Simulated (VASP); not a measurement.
# Ge (P6_3/mmc) in VASP: single point with PBEsol

Aim: the single point of Ge with PBEsol.

Everything below comes from runs of VASP 6.6.1. Logs are shortened: lines on timing, memory, paths and dates and some standing lists are left out, and cuts for length are marked.

### 1 The cell of the first run

Symmetry: P6_3/mmc, No. 194, hexagonal system. The conventional cell has a = 3.998 Å, b = 3.998 Å, c = 6.599 Å, α = 90.00°, β = 90.00°, γ = 120.00°. Within 3.2 Å of Ge (site symmetry 3m) lie 4 Ge at 2.45 to 2.47 Å.

This isn't the form of Ge at room conditions, which is diamond.

### 2 Single point, PBEsol

Input file INCAR:

```
SYSTEM = Ge
PREC     = Accurate       ! precision mode
ENCUT    = 500            ! plane-wave cutoff, eV
EDIFF    = 1E-6           ! SCF threshold, eV
ISMEAR   = 1              ! smearing method
SIGMA    = 0.1            ! smearing width, eV
LREAL    = .False.        ! projectors in reciprocal space
LASPH    = .True.         ! aspherical terms in the spheres
NELM     = 120            ! most SCF steps
ALGO     = Normal         ! electronic algorithm
ISIF     = 2              ! what is computed and relaxed
LWAVE    = .False.        ! write WAVECAR
LCHARG   = .False.        ! write CHGCAR
GGA      = PS             ! functional
NBANDS   = 36             ! bands
GGA_COMPAT= .False.
```

Input file KPOINTS:

```
regular mesh
0
Gamma
  7 7 4
  0 0 0
```

Input file POSCAR:

```
Ge
1.0
    3.9975860000      0.0000000000      0.0000000000
   -1.9987930000      3.4620110000      0.0000000000
    0.0000000000      0.0000000000      6.5993780000
Ge
4
Direct
    0.6666666667      0.3333333333      0.0629010000
    0.3333333333      0.6666666667      0.5629010000
    0.6666666667      0.3333333333      0.4370990000
    0.3333333333      0.6666666667      0.9370990000
```

Potentials or basis: VASP PAW PBE potentials, release 64 (Ge_d).

Run with:

```sh
cat potpaw_PBE.64/Ge_d/POTCAR > POTCAR
mpirun -np 1 vasp_std > vasp.out
```

OUTCAR:

```text
SYSTEM = Ge
   PREC = Accurate
   ENCUT = 500
   EDIFF = 1E-6
   ISMEAR = 1
   LREAL = .False.
   LASPH = .True.
   NELM = 120
   ISIF = 2
   GGA = PS

 ion  position               nearest neighbor table
   1  0.667  0.333  0.063-   4 2.45   4 2.45   4 2.45   3 2.47
   2  0.333  0.667  0.563-   3 2.45   3 2.45   3 2.45   4 2.47
   3  0.667  0.333  0.437-   2 2.45   2 2.45   2 2.45   1 2.47
   4  0.333  0.667  0.937-   1 2.45   1 2.45   1 2.45   2 2.47

  LATTYP: Found a hexagonal cell.
 ALAT       =     3.9975860000
 C/A-ratio  =     1.6508407824

  Lattice vectors:

 A1 = (   3.9975860000,   0.0000000000,   0.0000000000)
 A2 = (  -1.9987930000,   3.4620110000,   0.0000000000)
 A3 = (   0.0000000000,   0.0000000000,   6.5993780000)

Analysis of symmetry for initial positions (statically):
=====================================================================
 Subroutine PRICEL returns:
 Original cell was already a primitive cell.

 Routine SETGRP: Setting up the symmetry group for a
 hexagonal supercell.

 Subroutine GETGRP returns: Found 24 space group operations
 (whereof 12 operations were pure point group operations)
 out of a pool of 24 trial point group operations.

The static configuration has the point symmetry D_3d.
 The point group associated with its full space group is D_6h.

Analysis of symmetry for dynamics (positions and initial velocities):
=====================================================================
 Subroutine PRICEL returns:
 Original cell was already a primitive cell.

 Routine SETGRP: Setting up the symmetry group for a
 hexagonal supercell.

 Subroutine GETGRP returns: Found 24 space group operations
 (whereof 12 operations were pure point group operations)
 out of a pool of 24 trial point group operations.

The dynamic configuration has the point symmetry D_3d.
 The point group associated with its full space group is D_6h.

 Subroutine INISYM returns: Found 24 space group operations
 (whereof 12 operations are pure point group operations),
 and found     1 'primitive' translations

----------------------------------------------------------------------------------------

                                     Primitive cell

  volume of cell :      91.3333

  direct lattice vectors                    reciprocal lattice vectors
     3.997586000  0.000000000  0.000000000     0.250150966  0.144424729  0.000000000
    -1.998793000  3.462011000  0.000000000     0.000000000  0.288849458  0.000000000
[... 89 lines left out ...]
   LREAL  =      F    real-space projection
   EDIFFG = 0.1E-04   stopping-criterion for IOM
   NSW    =      0    number of steps for IOM
   IBRION =     -1    ionic relax: 0-MD 1-quasi-New 2-CG
   NFREE  =      0    steps in history (QN), initial steepest desc. (CG)
   ISIF   =      2    stress and relaxation
   ISYM   =      2    0-nonsym 1-usesym 2-fastsym
   POTIM  = 0.5000    time-step for ionic-motion
   TEBEG  =    0.0;   TEEND  =   0.0 temperature during run
   PSTRESS=    0.0 pullay stress
   NELECT =      56.0000    total number of electrons
   NUPDOWN=      -1.0000    fix difference up-down
   EMIN   =  10.00;   EMAX   =-10.00  energy-range for DOS
   EFERMI =   0.00;   METHOD = LEGACY
   ISMEAR =     1;   SIGMA  =   0.10  broadening in eV -4-tet -1-fermi 0-gaus
   EFERMI_NEDOS =   21; number of points for ismear=-14 and -15
   IALGO  =     38    algorithm
   IMIX   =      4    mixing-type and parameters
     AMIX     =   0.40;   BMIX     =  1.00
     AMIX_MAG =   1.60;   BMIX_MAG =  1.00
  volume/ion in A,a.u.               =      22.83       154.09
  Fermi-wavevector in a.u.,A,eV,Ry     =   1.390788  2.628209 26.317649  1.934293
  Thomas-Fermi vector in A             =   2.514690
   LORBIT       =      0    0 simple, 1 ext, 2 COOP (PROOUT), +10 PAW based schemes
   GGA     = PS    functional components
   LHFCALC =     F    Hartree Fock is set to
   AEXX    =    0.0000 exact exchange contribution
   IVDW    =     0    specifies the selected vdW correction
   LEPSILON=     F    determine dielectric tensor
   LRPA    =     F    only Hartree local field effects (RPA)
 non-spin polarized calculation
 Methfessel and Paxton  Order N= 1 SIGMA  =   0.10
  energy-cutoff  :      500.00
  volume of cell :       91.33
 maximum number of plane-waves:      2364
 NGX is ok and might be reduce to    30

 number of electron      56.0000081 magnetization

 Free energy of the ion-electron system (eV)
  ---------------------------------------------------
  ext. energy  EPLUGINS =         0.00000000
  ---------------------------------------------------
  free energy    TOTEN  =       -19.66626256 eV

  energy without entropy =      -19.66637281  energy(sigma->0) =      -19.66629931

 E-fermi :   4.8363     XC(G=0): -10.0817

 val. band max:        4.7917911002   @ k =   0.0000   0.0000   0.0000
 cond. band min:       4.8950170349   @ k =   0.0000   0.0000   0.2500
 fundamental gap:      0.1032259348
 Fermi energy:         4.8363483162

 k-point     1 :       0.0000    0.0000    0.0000
  band No.  band energies     occupation
      1     -20.0089      2.00000
      2     -20.0089      2.00000
      3     -19.9707      2.00000
      4     -19.9706      2.00000
      5     -19.9706      2.00000
      6     -19.9577      2.00000
[... 925 lines left out ...]
     35      10.8533      0.00000
     36      10.8533      0.00000

------------------------ aborting loop because EDIFF is reached ----------------------------------------

  FORCE on cell =-STRESS in cart. coord.  units (eV):
  Direction    XX          YY          ZZ          XY          YZ          ZX
  --------------------------------------------------------------------------------------
  -------------------------------------------------------------------------------------
  Total       -0.0092043     -0.0092043     -0.2353056     -0.0000000      0.0000000      0.0000000
  in kB       -0.1614626     -0.1614626     -4.1277527     -0.0000000      0.0000000      0.0000000
  external PRESSURE =      -1.4835593 kB  Pullay stress =       0.0000000 kB

 VOLUME and BASIS-vectors are now :
 -----------------------------------------------------------------------------
  energy-cutoff  :      500.00
  volume of cell :       91.33
      direct lattice vectors                 reciprocal lattice vectors
     3.997586000  0.000000000  0.000000000     0.250150966  0.144424729  0.000000000
    -1.998793000  3.462011000  0.000000000     0.000000000  0.288849458  0.000000000
     0.000000000  0.000000000  6.599378000     0.000000000  0.000000000  0.151529432

 POSITION                                       TOTAL-FORCE (eV/Angst)
 -----------------------------------------------------------------------------------
      1.99879      1.15400      0.41511         0.000000      0.000000      0.008768
     -0.00000      2.30801      3.71480        -0.000000     -0.000000      0.008768
      1.99879      1.15400      2.88458         0.000000      0.000000     -0.008768
     -0.00000      2.30801      6.18427        -0.000000     -0.000000     -0.008768
 -----------------------------------------------------------------------------------
    total drift:                                0.000000     -0.000000      0.000000

  FREE ENERGIE OF THE ION-ELECTRON SYSTEM (eV)
  ---------------------------------------------------
  free  energy   TOTEN  =       -19.6662625628 eV

  energy  without entropy=      -19.6663728113  energy(sigma->0) =      -19.66629931
```

Wall time 51 s (1 thread of Intel Xeon (Emerald Rapids), shared host); peak memory 0.22 GiB.

Results:

```
Free energy            : -19.6663 eV
Pressure               : -0.1 GPa
Largest force          : 0.009 eV/Å
Band gap on the k mesh : 0.10 eV (least direct gap 0.16 eV)
```

Forces in eV/Å, atoms in the order of the input:
```
Ge   0.000  0.000  0.009
Ge   0.000  0.000  0.009
Ge   0.000  0.000 -0.009
Ge   0.000  0.000 -0.009
```

Levels at points of the mesh, in eV from the valence-band top:
```csv
k point,band 24,band 25,band 26,band 27,band 28,band 29,band 30,band 31,band 32,band 33
"(0.00, 0.00, 0.00)",-1.44,-1.44,-0.12,-0.10,0.00,0.16,0.16,2.28,2.28,2.77
"(0.00, 0.00, 0.50)",-4.78,-0.82,-0.82,-0.82,-0.82,0.68,0.68,3.39,3.39,3.39
```

Caveat: the PAW data sets were made with another functional, which shifts forces and pressure a little. A k mesh can miss the band edges.
